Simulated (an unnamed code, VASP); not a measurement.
## CoSi2: VASP beside the unnamed code

```
CELL_PARAMETERS angstrom
0.00000 2.43382 3.16397
2.43382 0.00000 3.16397
2.43382 2.43382 0.00000
ATOMIC_POSITIONS crystal
Co 0.00000 0.00000 0.00000
Si 0.25000 0.25000 0.25000
Si 0.75000 0.75000 0.75000
```

Alike in both runs: task single point; functional PBEsol; k mesh 18 × 18 × 18; occupations gaussian, width 0.15 eV; no spin polarisation.

```csv
,VASP,unnamed code
version,VASP 6.6.1,unnamed code
potentials or method,"VASP PAW PBE potentials, release 64 (Co, Si)","scalar-relativistic, plane waves, PAW"
plane-wave cutoff (eV),520,420
valence electrons in the cell,17,25
```

```tsv
	VASP	unnamed code	unnamed code less VASP
gap on the k mesh at the Fermi level (eV)	none	none	-
pressure (GPa)	3.7	3.5	-0.15
traceless stress, the component that is largest in VASP (GPa)	-17.54	-17.60	-0.062
```

VASP's potentials were made for PBE, not for PBEsol. A gap of «none» marks a metal or a gap that the smearing closes. The functional is the same, so the differences come from potentials, cutoffs and numerics. VASP's potentials hold 17 valence electrons a cell and the unnamed code's 25, so a difference there can come from the potentials and not from the codes.

Run times:

- unnamed code: 8.2 s of wall time on 1 thread of an Intel Xeon 6975P-C (Granite Rapids), started by `dft run input.yaml --threads 1 --pin off --max-ram 2560MiB --backend cpu --events-out ev --progress --plain --runs-dir out`.

Each run was timed once on a host shared with other jobs, which can slow it. A run may also have computed things that aren't shown. The unnamed code was a development build. These times show the scale of the cost.
